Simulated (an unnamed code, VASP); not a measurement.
**Two plane-wave programs on AlN**

```xyz
2
Lattice="0.0000 2.3619 2.3619 2.3619 0.0000 2.3619 2.3619 2.3619 0.0000" Properties=species:S:1:pos:R:3 pbc="T T T"
Al    0.0000    0.0000    0.0000
N     1.1809    1.1809    1.1809
```

Alike in both runs: task relaxation of cell and atoms; functional PBE; k mesh 8 × 8 × 8; occupations gaussian, width 0.1 eV; no spin polarisation.

```csv
,VASP,unnamed code
version,VASP 6.6.1,unnamed code
potentials or method,"VASP PAW PBE potentials, release 64 (Al, N), cutoff 600 eV","scalar-relativistic, plane waves, PAW"
valence electrons in the cell,8,8
```

```csv
,VASP,unnamed code,unnamed code less VASP
"gap on the k mesh at the Fermi level, each at its own relaxed structure (eV)",3.31,3.31,+0.005
relaxed volume (Å³/atom),10.67,10.69,+0.022
relaxed cell length with the largest relative difference (Å),3.114,3.116,+0.0021
```

Noted on VASP's run: the volume moved by over 15 %.

Run times:

|  | VASP | unnamed code |
| --- | --- | --- |
| wall time | not given | 4.7 s |
| run on | 1 core | 1 thread |
| processor | AMD EPYC 9R14 (Zen 4) | Arm Neoverse V2 |
| launch command | `mpirun -np 1 vasp_std > vasp.out` | `dft run input.yaml --threads 1 --pin off --max-ram 2560MiB --backend cpu --events-out ev --progress --plain --runs-dir out` |

Each run was timed once on a host shared with other jobs, which can slow it. The unnamed code's time covers its whole relaxation, of 6 steps. The unnamed code was a development build. These times show the scale of the cost.
